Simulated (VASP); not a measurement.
Crystal: NdZrS2.

```
Nd Zr S
1.0
     3.63236    0.00000    0.00000
    -1.81618    3.14572    0.00000
     0.00000    0.00000    7.27184
Nd Zr S
1 1 2
Cartesian
  1.8162 1.0486 3.6359
  1.8162 1.0486 0.0000
  0.0000 2.0971 1.6302
  0.0000 2.0971 5.6417
```

The cell was built from a structure type or drawn by symmetry, and may not be a known phase.

| Item | Value |
| --- | --- |
| Program | VASP 6.6.1 |
| Task | relaxation of cell and atoms |
| Functional | PBE |
| Potentials or basis | VASP PAW PBE potentials, release 64 (Nd, Zr_sv, S) |
| Cutoff | 600 eV |
| k mesh | 12 × 12 × 6 |
| Occupations | gaussian, width 0.1 eV |
| Spin | no spin polarisation |

At the start: pressure -2.7 GPa; volume 20.77 Å³/atom.

Question: How do energy, volume and symmetry change on relaxing?

Answer: Over 6 steps the energy falls by 9.1 meV/atom and the volume is 20.03 Å³/atom (-3.6 %); space group P-6m2 (No. 187, to 0.1 Å) before and after.

Step by step:
| step | energy change (eV) | largest force (eV/Å) | pressure (GPa) | volume (Å³) |
| --- | --- | --- | --- | --- |
| 1 | 0.0000 | 0.0929 | -2.66 | 83.09 |
| 2 | -0.0228 | 0.1797 | 2.00 | 79.00 |
| 3 | -0.0284 | 0.1498 | 0.44 | 80.21 |
| 4 | -0.0360 | 0.0273 | 0.07 | 80.14 |
| 5 | -0.0364 | 0.0055 | -0.17 | 80.12 |
| 6 | -0.0364 | 0.0074 | 0.03 | 80.11 |

Final structure:
```
CELL_PARAMETERS angstrom
3.55540 0.00000 0.00000
-1.77770 3.07907 0.00000
0.00000 0.00000 7.31813
ATOMIC_POSITIONS crystal
Nd 0.66667 0.33333 0.50000
Zr 0.66667 0.33333 0.00000
S 0.33333 0.66667 0.22597
S 0.33333 0.66667 0.77403
```

Caveat: the run has no spin polarisation; semilocal functionals describe open f shells poorly, which spoils levels, moments and volumes.

The PBE cell relaxation behind this (4 atoms in its input) took 35 min of wall time on one MPI rank of virtual AMD Turin. Launch command: `mpirun -np 1 vasp_std > vasp.out`. The host was shared with other jobs.
